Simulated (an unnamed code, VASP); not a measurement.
CaAs2 in VASP and in the unnamed code

```
Ca As
1.0
     2.66636    0.00000    0.00000
     0.00000    3.85978    0.00000
     0.00000    0.00000    5.33271
Ca As
1 2
Direct
  0.00000 0.50000 0.50000
  0.50000 0.00000 0.75000
  0.50000 0.00000 0.25000
```

Alike in both runs: task single point; functional PBE; k mesh 6 × 4 × 4; occupations gaussian, width 0.1 eV; no spin polarisation.

```csv
,VASP,unnamed code
version,VASP 6.6.1,unnamed code
potentials or method,"VASP PAW PBE potentials, release 64 (Ca_sv, As)","scalar-relativistic, plane waves, PAW"
plane-wave cutoff (eV),520,420
valence electrons in the cell,20,40
```

VASP gave:

| Quantity | Value |
| --- | --- |
| gap on the k mesh at the Fermi level (eV) | none |
| rms of the force components (eV/Å) | 1.418 |

Question: What did the unnamed code give for the same quantities?

Answer: gap on the k mesh at the Fermi level (eV): none; rms of the force components (eV/Å): 1.390.

Atom by atom the forces differ by 0.028 eV/Å (rms over components). A gap of «none» marks a metal or a gap that the smearing closes. VASP's potentials hold 20 valence electrons a cell and the unnamed code's 40, so a difference there can come from the potentials and not from the codes.

The k mesh is coarse, so the values compare programs but aren't converged.

Cost of the runs:

- unnamed code: 3.8 s of wall time on 1 thread of an Intel Xeon Platinum 8259CL (Skylake/Cascade Lake), started by `dft run input.yaml --threads 1 --pin off --max-ram 2048MiB --backend cpu --events-out ev --progress --plain --runs-dir out`.

Each time is that of a single run on a host shared with other jobs, which can slow it. A time includes anything else that the run computed. The unnamed code was a development build.
